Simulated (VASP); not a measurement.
# Zn2Cd3Se (P-4m2) in VASP: single point with PBE

Aim: the single point of Zn2Cd3Se with PBE.

All numbers are computed with VASP 6.6.1; they aren't measurements. Logs are shortened: lines on timing, memory, paths and dates and some standing lists are left out, and cuts for length are marked.

## 1. The cell of the first run

The structure is tetragonal, space group P-4m2 (No. 115). Conventional cell: a = 4.110 Å, b = 4.110 Å, c = 7.702 Å, α = 90.00°, β = 90.00°, γ = 90.00°. Within 3.6 Å of Zn (site symmetry 2mm) lie 7 Cd at 2.73 to 2.98 Å and 2 Se at 2.97 Å. Within 3.6 Å of Cd (site symmetry 2mm) lie 5 Zn at 2.73 to 2.98 Å and 6 Cd at 3.49 to 3.56 Å and 2 Se at 3.49 Å. Cd (site symmetry -4m2) has 4 Se at 2.91 Å and 4 Zn at 2.97 Å and 4 Cd at 3.49 Å within 3.8 Å. Se (site symmetry -4m2) has 8 Cd at 2.91 to 3.49 Å and 4 Zn at 2.97 Å within 3.8 Å.

The cell was generated, and may not be a known phase.

## 2. Single point, PBE

Input file INCAR:

```
PREC = Accurate ; ENCUT = 500
EDIFF = 1E-6 ; ISMEAR = 0
SIGMA = 0.1 ; LREAL = False
LASPH = True ; NELM = 120
ALGO = Normal ; ISIF = 2
LWAVE = False ; LCHARG = True
GGA = PE ; LELF = True
LVHAR = True ; NBANDS = 42
GGA_COMPAT = False
```

Input file KPOINTS:

```
Automatic mesh
0
Gamma
  4 4 2
```

Input file POSCAR:

```
Zn2Cd3Se
1.0
    4.1101603972      0.0000000000      0.0000000000
    0.0000000000      4.1101603972      0.0000000000
    0.0000000000      0.0000000000      7.7018298484
Zn Cd Se
2 3 1
Direct
    0.5000000000      0.0000000000      0.7210686525
    0.0000000000      0.5000000000      0.2789313475
    0.5000000000      0.0000000000      0.3669379177
    0.0000000000      0.5000000000      0.6330620823
    0.0000000000      0.0000000000      0.0000000000
    0.5000000000      0.5000000000      0.0000000000
```

Potentials or basis: VASP PAW PBE potentials, release 64 (Zn, Cd, Se).

Command:

```console
cat potpaw_PBE.64/Zn/POTCAR potpaw_PBE.64/Cd/POTCAR potpaw_PBE.64/Se/POTCAR > POTCAR
mpirun -np 1 vasp_std > vasp.out
```

OUTCAR:

```text
PREC = Accurate
   ENCUT = 500
   EDIFF = 1E-6
   ISMEAR = 0
   LREAL = False
   LASPH = True
   NELM = 120
   ISIF = 2
   GGA = PE

 ion  position               nearest neighbor table
   1  0.500  0.000  0.721-   3 2.73   5 2.97   5 2.97   4 2.98   4 2.98   4 2.98   4 2.98
   2  0.000  0.500  0.279-   4 2.73   5 2.97   5 2.97   3 2.98   3 2.98   3 2.98   3 2.98
   3  0.500  0.000  0.367-   1 2.73   2 2.98   2 2.98   2 2.98   2 2.98   5 3.49   5 3.49   4 3.56
                             4 3.56   4 3.56   4 3.56
   4  0.000  0.500  0.633-   2 2.73   1 2.98   1 2.98   1 2.98   1 2.98   5 3.49   5 3.49   3 3.56
                             3 3.56   3 3.56   3 3.56
   5  0.000  0.000  0.000-   6 2.91   6 2.91   6 2.91   6 2.91   2 2.97   1 2.97   1 2.97   2 2.97
                             4 3.49   3 3.49   4 3.49   3 3.49
   6  0.500  0.500  0.000-   5 2.91   5 2.91   5 2.91   5 2.91

  LATTYP: Found a simple tetragonal cell.
 ALAT       =     4.1101603972
 C/A-ratio  =     1.8738514082

  Lattice vectors:

 A1 = (   4.1101603972,   0.0000000000,   0.0000000000)
 A2 = (   0.0000000000,   4.1101603972,   0.0000000000)
 A3 = (   0.0000000000,   0.0000000000,   7.7018298484)

Analysis of symmetry for initial positions (statically):
=====================================================================
 Subroutine PRICEL returns:
 Original cell was already a primitive cell.

 Routine SETGRP: Setting up the symmetry group for a
 simple tetragonal supercell.

 Subroutine GETGRP returns: Found  8 space group operations
 (whereof  8 operations were pure point group operations)
 out of a pool of 16 trial point group operations.

The static configuration has the point symmetry D_2d.

Analysis of symmetry for dynamics (positions and initial velocities):
=====================================================================
 Subroutine PRICEL returns:
 Original cell was already a primitive cell.

 Routine SETGRP: Setting up the symmetry group for a
 simple tetragonal supercell.

 Subroutine GETGRP returns: Found  8 space group operations
 (whereof  8 operations were pure point group operations)
 out of a pool of 16 trial point group operations.

The dynamic configuration has the point symmetry D_2d.

 Subroutine INISYM returns: Found  8 space group operations
 (whereof  8 operations are pure point group operations),
 and found     1 'primitive' translations

----------------------------------------------------------------------------------------

                                     Primitive cell

  volume of cell :     130.1102

  direct lattice vectors                    reciprocal lattice vectors
     4.110160397  0.000000000  0.000000000     0.243299507  0.000000000  0.000000000
     0.000000000  4.110160397  0.000000000     0.000000000  0.243299507  0.000000000
     0.000000000  0.000000000  7.701829848     0.000000000  0.000000000  0.129839275

  length of vectors
     4.110160397  4.110160397  7.701829848     0.243299507  0.243299507  0.129839275

  position of ions in fractional coordinates (direct lattice)
     0.500000000  0.000000000  0.721068653
     0.000000000  0.500000000  0.278931347
     0.500000000  0.000000000  0.366937918
     0.000000000  0.500000000  0.633062082
     0.000000000  0.000000000  0.000000000
     0.500000000  0.500000000  0.000000000

  ion indices of the primitive-cell ions
   primitive index   ion index
                 1           1
                 2           2
                 3           3
                 4           4
                 5           5
                 6           6

----------------------------------------------------------------------------------------

 KPOINTS: Automatic mesh

Automatic generation of k-mesh.
 Grid dimensions read from file:
 generate k-points for:    4    4    2

 Generating k-lattice:

  Cartesian coordinates                     Fractional coordinates (reciprocal lattice)
     0.060824877  0.000000000  0.000000000     0.250000000  0.000000000  0.000000000
     0.000000000  0.060824877  0.000000000     0.000000000  0.250000000  0.000000000
     0.000000000  0.000000000  0.064919637     0.000000000  0.000000000  0.500000000

  Length of vectors
     0.060824877  0.060824877  0.064919637

  Shift w.r.t. Gamma in fractional coordinates (k-lattice)
     0.000000000  0.000000000  0.000000000

 Subroutine IBZKPT returns following result:
 ===========================================

 Found     12 irreducible k-points:

 Following reciprocal coordinates:
            Coordinates               Weight
  0.000000  0.000000  0.000000      1.000000
  0.250000  0.000000  0.000000      4.000000
  0.500000  0.000000  0.000000      2.000000
  0.250000  0.250000  0.000000      4.000000
  0.500000  0.250000  0.000000      4.000000
  0.500000  0.500000  0.000000      1.000000
  0.000000  0.000000  0.500000      1.000000
  0.250000  0.000000  0.500000      4.000000
  0.500000  0.000000  0.500000      2.000000
  0.250000  0.250000  0.500000      4.000000
  0.500000  0.250000  0.500000      4.000000
  0.500000  0.500000  0.500000      1.000000
   k-points           NKPTS =     12   k-points in BZ     NKDIM =     12   number of bands    NBANDS=     42
   number of dos      NEDOS =    301   number of ions     NIONS =      6
   total plane-waves  NPLWV =  50400
   dimension x,y,z NGX =    30 NGY =   30 NGZ =   56
   dimension x,y,z NGXF=    60 NGYF=   60 NGZF=  112
   ions per type =               2   3   1
   NGX,Y,Z   is equivalent  to a cutoff of  12.13, 12.13, 12.09 a.u.
   NGXF,Y,Z  is equivalent  to a cutoff of  24.27, 24.27, 24.18 a.u.
 SYSTEM =  unknown system
   PREC   = accura    normal or accurate (medium, high low for compatibility)
   ISTART =      0    job   : 0-new  1-cont  2-samecut
   ICHARG =      2    charge: 1-file 2-atom 10-const
   ISPIN  =      1    spin polarized calculation?
   LNONCOLLINEAR =      F non collinear calculations
   LSORBIT =      F    spin-orbit coupling
   LASPH  =      T    aspherical Exc in radial PAW
   ENCUT  =  500.0 eV  36.75 Ry    6.06 a.u.   7.49  7.49 14.04*2*pi/ulx,y,z
   NELM   =    120;   NELMIN=  2; NELMDL= -5     # of ELM steps
   EDIFF  = 0.1E-05   stopping-criterion for ELM
   LREAL  =      F    real-space projection
   EDIFFG = 0.1E-04   stopping-criterion for IOM
   NSW    =      0    number of steps for IOM
   IBRION =     -1    ionic relax: 0-MD 1-quasi-New 2-CG
   NFREE  =      0    steps in history (QN), initial steepest desc. (CG)
   ISIF   =      2    stress and relaxation
   ISYM   =      2    0-nonsym 1-usesym 2-fastsym
   POTIM  = 0.5000    time-step for ionic-motion
   TEBEG  =    0.0;   TEEND  =   0.0 temperature during run
   PSTRESS=    0.0 pullay stress
   NELECT =      66.0000    total number of electrons
   NUPDOWN=      -1.0000    fix difference up-down
   EMIN   =  10.00;   EMAX   =-10.00  energy-range for DOS
   EFERMI =   0.00;   METHOD = LEGACY
   ISMEAR =     0;   SIGMA  =   0.10  broadening in eV -4-tet -1-fermi 0-gaus
   EFERMI_NEDOS =   21; number of points for ismear=-14 and -15
   IALGO  =     38    algorithm
   IMIX   =      4    mixing-type and parameters
     AMIX     =   0.40;   BMIX     =  1.00
     AMIX_MAG =   1.60;   BMIX_MAG =  1.00
  volume/ion in A,a.u.               =      21.69       146.34
  Fermi-wavevector in a.u.,A,eV,Ry     =   1.305627  2.467277 23.193318  1.704661
  Thomas-Fermi vector in A             =   2.436483
   LORBIT       =      0    0 simple, 1 ext, 2 COOP (PROOUT), +10 PAW based schemes
   GGA     = PE    functional components
   LHFCALC =     F    Hartree Fock is set to
   AEXX    =    0.0000 exact exchange contribution
   IVDW    =     0    specifies the selected vdW correction
   LEPSILON=     F    determine dielectric tensor
   LRPA    =     F    only Hartree local field effects (RPA)
 non-spin polarized calculation
 Gauss-broadening in eV      SIGMA  =   0.10
  energy-cutoff  :      500.00
  volume of cell :      130.11
 maximum number of plane-waves:      3330
 NGX is ok and might be reduce to    30

 number of electron      65.9999947 magnetization

 Free energy of the ion-electron system (eV)
  ---------------------------------------------------
  ext. energy  EPLUGINS =         0.00000000
  ---------------------------------------------------
  free energy    TOTEN  =        -7.63322331 eV

  energy without entropy =       -7.61382779  energy(sigma->0) =       -7.62352555

 E-fermi :   2.8060     XC(G=0): -10.4414

 val. band max:        2.7812337210   @ k =   0.5000   0.2500   0.5000
 cond. band min:       2.8270575796   @ k =   0.5000   0.2500   0.0000
 fundamental gap:      0.0458238586
 Fermi energy:         2.8060160150

 k-point     1 :       0.0000    0.0000    0.0000
  band No.  band energies     occupation
      1     -11.2667      2.00000
      2      -6.4794      2.00000
      3      -6.3382      2.00000
      4      -6.2829      2.00000
      5      -6.2829      2.00000
      6      -6.2558      2.00000
[... 34 lines left out ...]
     41       7.2861      0.00000
     42       9.0465      0.00000

 k-point     2 :       0.2500    0.0000    0.0000
  band No.  band energies     occupation
      1     -11.0616      2.00000
      2      -6.4480      2.00000
      3      -6.3630      2.00000
      4      -6.3531      2.00000
      5      -6.2900      2.00000
      6      -6.2874      2.00000
[... 34 lines left out ...]
     41       8.1447      0.00000
     42       8.9586      0.00000

 k-point     3 :       0.5000    0.0000    0.0000
  band No.  band energies     occupation
      1     -10.8251      2.00000
      2      -6.4995      2.00000
      3      -6.4697      2.00000
      4      -6.4197      2.00000
      5      -6.3025      2.00000
      6      -6.2634      2.00000
[... 34 lines left out ...]
     41       8.1938      0.00000
     42       8.6715      0.00000

 k-point     4 :       0.2500    0.2500    0.0000
  band No.  band energies     occupation
      1     -10.9340      2.00000
      2      -6.4110      2.00000
      3      -6.3729      2.00000
      4      -6.3547      2.00000
      5      -6.3326      2.00000
      6      -6.2568      2.00000
[... 34 lines left out ...]
     41       8.0444      0.00000
     42       8.8703      0.00000

 k-point     5 :       0.5000    0.2500    0.0000
  band No.  band energies     occupation
      1     -10.7983      2.00000
      2      -6.3910      2.00000
      3      -6.3721      2.00000
      4      -6.3531      2.00000
      5      -6.2677      2.00000
      6      -6.2636      2.00000
[... 34 lines left out ...]
     41       8.3283      0.00000
     42       8.9672      0.00000

 k-point     6 :       0.5000    0.5000    0.0000
  band No.  band energies     occupation
      1     -10.7720      2.00000
      2      -6.3758      2.00000
      3      -6.3758      2.00000
      4      -6.3323      2.00000
      5      -6.2564      2.00000
      6      -6.2564      2.00000
[... 34 lines left out ...]
     41       9.7619      0.00000
     42       9.8789      0.00000

 k-point     7 :       0.0000    0.0000    0.5000
  band No.  band energies     occupation
      1     -11.2598      2.00000
      2      -6.3846      2.00000
      3      -6.3477      2.00000
      4      -6.3289      2.00000
      5      -6.3289      2.00000
      6      -6.2335      2.00000
[... 34 lines left out ...]
     41       8.9818      0.00000
     42      10.2171      0.00000

 k-point     8 :       0.2500    0.0000    0.5000
  band No.  band energies     occupation
      1     -11.0567      2.00000
      2      -6.4482      2.00000
      3      -6.3632      2.00000
      4      -6.3628      2.00000
      5      -6.3150      2.00000
      6      -6.2642      2.00000
[... 34 lines left out ...]
     41       8.5918      0.00000
     42       8.9542      0.00000

 k-point     9 :       0.5000    0.0000    0.5000
  band No.  band energies     occupation
      1     -10.8225      2.00000
      2      -6.4744      2.00000
      3      -6.4704      2.00000
      4      -6.4674      2.00000
      5      -6.2988      2.00000
      6      -6.2643      2.00000
[... 34 lines left out ...]
     41       7.9845      0.00000
     42       8.7670      0.00000

 k-point    10 :       0.2500    0.2500    0.5000
  band No.  band energies     occupation
      1     -10.9307      2.00000
      2      -6.4194      2.00000
      3      -6.4062      2.00000
      4      -6.3863      2.00000
      5      -6.2738      2.00000
      6      -6.2089      2.00000
[... 34 lines left out ...]
     41       8.6352      0.00000
     42       9.8167      0.00000

 k-point    11 :       0.5000    0.2500    0.5000
  band No.  band energies     occupation
      1     -10.7970      2.00000
      2      -6.4740      2.00000
      3      -6.3679      2.00000
      4      -6.3340      2.00000
      5      -6.2297      2.00000
      6      -6.2152      2.00000
[... 34 lines left out ...]
     41       7.9812      0.00000
     42       8.8657      0.00000

 k-point    12 :       0.5000    0.5000    0.5000
  band No.  band energies     occupation
      1     -10.7719      2.00000
      2      -6.4614      2.00000
      3      -6.4614      2.00000
      4      -6.2603      2.00000
      5      -6.1906      2.00000
      6      -6.1642      2.00000
[... 34 lines left out ...]
     41       6.7396      0.00000
     42      10.6178      0.00000

------------------------ aborting loop because EDIFF is reached ----------------------------------------

  FORCE on cell =-STRESS in cart. coord.  units (eV):
  Direction    XX          YY          ZZ          XY          YZ          ZX
  --------------------------------------------------------------------------------------
  -------------------------------------------------------------------------------------
  Total        0.3639457      0.3639457      0.0299959      0.0000000     -0.0000000     -0.0000000
  in kB        4.4816276      4.4816276      0.3693698      0.0000000     -0.0000000     -0.0000000
  external PRESSURE =       3.1108750 kB  Pullay stress =       0.0000000 kB

 VOLUME and BASIS-vectors are now :
 -----------------------------------------------------------------------------
  energy-cutoff  :      500.00
  volume of cell :      130.11
      direct lattice vectors                 reciprocal lattice vectors
     4.110160397  0.000000000  0.000000000     0.243299507  0.000000000  0.000000000
     0.000000000  4.110160397  0.000000000     0.000000000  0.243299507  0.000000000
     0.000000000  0.000000000  7.701829848     0.000000000  0.000000000  0.129839275

 POSITION                                       TOTAL-FORCE (eV/Angst)
 -----------------------------------------------------------------------------------
      2.05508      0.00000      5.55355         0.000000      0.000000      0.074490
      0.00000      2.05508      2.14828        -0.000000     -0.000000     -0.074490
      2.05508      0.00000      2.82609         0.000000      0.000000     -0.026142
      0.00000      2.05508      4.87574        -0.000000      0.000000      0.026142
      0.00000      0.00000      0.00000        -0.000000      0.000000      0.000000
      2.05508      2.05508      0.00000        -0.000000     -0.000000      0.000000
 -----------------------------------------------------------------------------------
    total drift:                                0.000000      0.000000      0.000000

  FREE ENERGIE OF THE ION-ELECTRON SYSTEM (eV)
  ---------------------------------------------------
  free  energy   TOTEN  =        -7.6332233106 eV

  energy  without entropy=       -7.6138277885  energy(sigma->0) =       -7.62352555
```

Run time: 94 s. Hardware: 1 thread of Intel Xeon 8481C, shared host; peak memory 0.24 GiB.

What came out:

```yaml
Free_energy: -7.6332 eV
Pressure: 0.3 GPa
Largest_force: 0.074 eV/Å
Band_gap_on_the_k_mesh: zero (bands 33 and 34 overlap by 2.29 eV)
```

Forces on the atoms (eV/Å):
```
Zn   0.000  0.000  0.074
Zn   0.000  0.000 -0.074
Cd   0.000  0.000 -0.026
Cd   0.000  0.000  0.026
Cd   0.000  0.000  0.000
Se   0.000  0.000  0.000
```

Caveat: the k points lie up to 0.41 Å⁻¹ apart, too coarse for converged energies and pressures of a metal.

The gap in the log of VASP goes by the Fermi energy; the results here count the filled bands.